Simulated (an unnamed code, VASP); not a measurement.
One calculation of Zr2N, two programs

```
CELL_PARAMETERS angstrom
5.41705 0.00000 0.00000
0.00000 5.41705 0.00000
0.00000 0.00000 3.30044
ATOMIC_POSITIONS crystal
Zr 0.29657 0.29657 0.00000
Zr 0.70343 0.70343 0.00000
Zr 0.79657 0.20343 0.50000
Zr 0.20343 0.79657 0.50000
N 0.00000 0.00000 0.00000
N 0.50000 0.50000 0.50000
```

Alike in both runs: functional r2SCAN; k mesh 8 × 8 × 10; occupations gaussian, width 0.1 eV; no spin polarisation.

The unnamed code relaxed the structure, and its values are those at the end. VASP's run is a single point on that final structure, the one shown.

|  | VASP | unnamed code |
| --- | --- | --- |
| version | VASP 6.6.1 | unnamed code |
| potentials or method | VASP PAW PBE potentials, release 64 (Zr_sv, N) | scalar-relativistic, plane waves, PAW |
| plane-wave cutoff (eV) | 520 | 500 |
| valence electrons in the cell | 58 | 58 |

VASP gave:

```
gap on the k mesh at the Fermi level (eV) : none
pressure (GPa)                            : 0.1
```

Problem. Estimate the unnamed code's values.

Solution. gap on the k mesh at the Fermi level (eV): none; pressure (GPa): 0.0.

VASP's potentials were made for PBE, not for r2SCAN. A gap of «none» marks a metal or a gap that the smearing closes. The functional is the same, so the differences come from potentials, cutoffs and numerics.

Time and hardware:

|  | unnamed code | VASP |
| --- | --- | --- |
| wall time | 7.1 min | not given |
| run on | 1 thread | 2 cores (one MPI rank each) |
| processor | Intel Xeon at 2.5 GHz (Skylake/Cascade Lake) | Intel Xeon 6975P-C (Granite Rapids) |
| launch command | `dft run input.yaml --threads 1 --pin off --max-ram 2560MiB --backend cpu --events-out ev --progress --plain --runs-dir out` | `mpirun -np 2 vasp_std > vasp.out` |

Each run was timed once on a host shared with other jobs, which can slow it. The unnamed code's time covers its whole relaxation, of 6 steps. The unnamed code was a development build.
